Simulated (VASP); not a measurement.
# SiS2 (I-42d) in VASP: single point with PBEsol

Aim: the single point of SiS2 with PBEsol.

Program: VASP 6.6.1. These are calculated values, not measurements. Logs are shortened: lines on timing, memory, paths and dates and some standing lists are left out, and cuts for length are marked.

### 1 The cell of the first run

It takes space group I-42d (No. 122, tetragonal). The conventional cell has a = 5.500 Å, b = 5.500 Å, c = 8.608 Å, α = 90.00°, β = 90.00°, γ = 90.00°. Within 2.8 Å of Si (site symmetry -4) lie 4 S at 2.14 Å. S (site symmetry 2) has 2 Si at 2.14 Å within 2.8 Å.

### 2 Single point, PBEsol

POSCAR

```
SiS2
1.0
   -2.7500257108      2.7500257108      4.3041955899
    2.7500257108     -2.7500257108      4.3041955899
    2.7500257108      2.7500257108     -4.3041955899
Si S
2 4
Direct
    0.0000000000      0.0000000000      0.0000000000
    0.7500000000      0.2500000000      0.5000000000
    0.3750000000      0.3502909787      0.4752909787
    0.6497090213      0.1250000000      0.0247090213
    0.8750000000      0.8997090213      0.5247090213
    0.1002909787      0.6250000000      0.9752909787
```

INCAR.step1

```
PREC = Accurate ; ENCUT = 400
EDIFF = 1E-6 ; ISMEAR = 0
SIGMA = 0.02 ; LREAL = False
LASPH = True ; NELM = 120
ALGO = Normal ; ISIF = 2
LWAVE = False ; LCHARG = True
GGA = PS ; NBANDS = 25
GGA_COMPAT = False ; NEDOS = 2001
LORBIT = 11
```

KPOINTS.step1

```
Automatic mesh
0
Gamma
  6 6 6
```

INCAR.step2

```
PREC = Accurate ; ENCUT = 400
EDIFF = 1E-6 ; ISMEAR = -5
SIGMA = 0.02 ; LREAL = False
LASPH = True ; NELM = 120
ALGO = Normal ; ISIF = 2
LWAVE = False ; LCHARG = False
GGA = PS ; LORBIT = 11
NEDOS = 1001 ; ICHARG = 11
GGA_COMPAT = False
```

KPOINTS.step2

```
Automatic mesh
0
Gamma
  9 9 9
```

Potentials or basis: VASP PAW PBE potentials, release 64 (Si, S).

The run is started by

```bash
$ cat potpaw_PBE.64/Si/POTCAR potpaw_PBE.64/S/POTCAR > POTCAR
$ cp INCAR.step1 INCAR
$ cp KPOINTS.step1 KPOINTS
$ mpirun -np 1 vasp_std > vasp.out
$ cp INCAR.step2 INCAR
$ cp KPOINTS.step2 KPOINTS
$ mpirun -np 1 vasp_std > vasp.out
```

OUTCAR:

```text
PREC = Accurate
   ENCUT = 400
   EDIFF = 1E-6
   ISMEAR = -5
   LREAL = False
   LASPH = True
   NELM = 120
   ISIF = 2
   GGA = PS
   LORBIT = 11
   ICHARG = 11

 ion  position               nearest neighbor table
   1  0.000  0.000  0.000-   3 2.14   4 2.14   5 2.14   6 2.14
   2  0.750  0.250  0.500-   3 2.14   4 2.14   5 2.14   6 2.14
   3  0.375  0.350  0.475-   1 2.14   2 2.14
   4  0.650  0.125  0.025-   1 2.14   2 2.14
   5  0.875  0.900  0.525-   1 2.14   2 2.14
   6  0.100  0.625  0.975-   1 2.14   2 2.14

  LATTYP: Found a body centered tetragonal cell.
 ALAT       =     5.5000514216
 C/A-ratio  =     1.5651473995

  Lattice vectors:

 A1 = (  -2.7500257108,   2.7500257108,   4.3041955899)
 A2 = (   2.7500257108,  -2.7500257108,   4.3041955899)
 A3 = (   2.7500257108,   2.7500257108,  -4.3041955899)

Analysis of symmetry for initial positions (statically):
=====================================================================
 Subroutine PRICEL returns:
 Original cell was already a primitive cell.

 Routine SETGRP: Setting up the symmetry group for a
 body centered tetragonal supercell.

 Subroutine GETGRP returns: Found  8 space group operations
 (whereof  4 operations were pure point group operations)
 out of a pool of 16 trial point group operations.

The static configuration has the point symmetry S_4 .
 The point group associated with its full space group is D_2d.

Analysis of symmetry for dynamics (positions and initial velocities):
=====================================================================
 Subroutine PRICEL returns:
 Original cell was already a primitive cell.

 Routine SETGRP: Setting up the symmetry group for a
 body centered tetragonal supercell.

 Subroutine GETGRP returns: Found  8 space group operations
 (whereof  4 operations were pure point group operations)
 out of a pool of 16 trial point group operations.

The dynamic configuration has the point symmetry S_4 .
 The point group associated with its full space group is D_2d.

 Subroutine INISYM returns: Found  8 space group operations
 (whereof  4 operations are pure point group operations),
 and found     1 'primitive' translations

----------------------------------------------------------------------------------------

                                     Primitive cell

  volume of cell :     130.2044

[... 111 lines left out ...]
   EMIN   =  10.00;   EMAX   =-10.00  energy-range for DOS
   EFERMI =   0.00;   METHOD = LEGACY
   ISMEAR =    -5;   SIGMA  =   0.02  broadening in eV -4-tet -1-fermi 0-gaus
   EFERMI_NEDOS =   21; number of points for ismear=-14 and -15
   IALGO  =     38    algorithm
   IMIX   =      4    mixing-type and parameters
     AMIX     =   0.40;   BMIX     =  1.00
     AMIX_MAG =   1.60;   BMIX_MAG =  1.00
  volume/ion in A,a.u.               =      21.70       146.44
  Fermi-wavevector in a.u.,A,eV,Ry     =   1.025454  1.937828 14.307296  1.051557
  Thomas-Fermi vector in A             =   2.159295
   LORBIT       =     11    0 simple, 1 ext, 2 COOP (PROOUT), +10 PAW based schemes
   GGA     = PS    functional components
   LHFCALC =     F    Hartree Fock is set to
   AEXX    =    0.0000 exact exchange contribution
   IVDW    =     0    specifies the selected vdW correction
   LEPSILON=     F    determine dielectric tensor
   LRPA    =     F    only Hartree local field effects (RPA)
 non-spin polarized calculation
 Fermi weights with tetrahedron method with Bloechl corrections
  energy-cutoff  :      400.00
  volume of cell :      130.20
 maximum number of plane-waves:      2383
 NGX is ok and might be reduce to    40

 number of electron      32.0000008 magnetization

 Free energy of the ion-electron system (eV)
  ---------------------------------------------------
  ext. energy  EPLUGINS =         0.00000000
  ---------------------------------------------------
  free energy    TOTEN  =       -32.95534619 eV

  energy without entropy =      -32.95534619  energy(sigma->0) =      -32.95534619

 E-fermi :   2.9784     XC(G=0):  -9.1571

 val. band max:        2.9641990509   @ k =  -0.3333   0.3333   0.3333
 cond. band min:       5.8832220653   @ k =   0.0000   0.0000   0.0000
 fundamental gap:      2.9190230144
 Fermi energy:         2.9783689160

 k-point     1 :       0.0000    0.0000    0.0000
  band No.  band energies     occupation
      1     -11.2932      2.00000
      2      -8.8813      2.00000
      3      -8.8813      2.00000
      4      -8.3459      2.00000
      5      -5.3563      2.00000
      6      -1.9502      2.00000
[... 541 lines left out ...]
     19       7.4626      0.00000
     20       7.4769      0.00000

 [... further k-points ...]

------------------------ aborting loop because EDIFF is reached ----------------------------------------

  FORCE on cell =-STRESS in cart. coord.  units (eV):
  Direction    XX          YY          ZZ          XY          YZ          ZX
  --------------------------------------------------------------------------------------
  -------------------------------------------------------------------------------------
  Total       -0.0735861     -0.0735861     -0.0384920      0.0000000      0.0000000      0.0000000
  in kB       -0.9054837     -0.9054837     -0.4736484      0.0000000      0.0000000      0.0000000
  external PRESSURE =      -0.7615386 kB  Pullay stress =       0.0000000 kB

 VOLUME and BASIS-vectors are now :
 -----------------------------------------------------------------------------
  energy-cutoff  :      400.00
  volume of cell :      130.20
      direct lattice vectors                 reciprocal lattice vectors
    -2.750025711  2.750025711  4.304195590     0.000000000  0.181816482  0.116165725
     2.750025711 -2.750025711  4.304195590     0.181816482  0.000000000  0.116165725
     2.750025711  2.750025711 -4.304195590     0.181816482  0.181816482  0.000000000

 POSITION                                       TOTAL-FORCE (eV/Angst)
 -----------------------------------------------------------------------------------
      0.00000      0.00000      0.00000         0.000000     -0.000000     -0.000000
     -0.00000      2.75003      2.15210         0.000000     -0.000000      0.000000
      1.23911      1.37501      1.07605        -0.008352     -0.000000      0.000000
     -1.37501      1.51091      3.22815         0.000000      0.008352     -0.000000
      1.51091      1.37501      5.38024         0.008352     -0.000000     -0.000000
      4.12504      1.23911     -1.07605        -0.000000     -0.008352      0.000000
 -----------------------------------------------------------------------------------
    total drift:                                0.000000      0.000000      0.000000

  FREE ENERGIE OF THE ION-ELECTRON SYSTEM (eV)
  ---------------------------------------------------
  free  energy   TOTEN  =       -32.9553461863 eV

  energy  without entropy=      -32.9553461863  energy(sigma->0) =      -32.95534619

 total charge

# of ion       s       p       d       tot
------------------------------------------
    1        0.710   0.860   0.000   1.570
    2        0.710   0.860   0.000   1.570
    3        1.345   2.392   0.000   3.737
    4        1.345   2.392   0.000   3.737
    5        1.345   2.392   0.000   3.737
    6        1.345   2.392   0.000   3.737
--------------------------------------------------
tot          6.799  11.288   0.000  18.087
```

Wall time 4.5 min (1 thread of AMD EPYC 7R13, shared host); peak memory 0.25 GiB.

Results:

* Valence electrons inside the program's atomic spheres: Si 1.57; S 3.74

Levels at points of the mesh, in eV from the valence-band top:
```tsv
k point	band 14	band 15	band 16	band 17	band 18	band 19
(0.00, 0.00, 0.00)	-0.48	-0.48	-0.10	2.92	4.02	4.12
```

Caveat: the PAW data sets were made with another functional, which shifts forces and pressure a little.
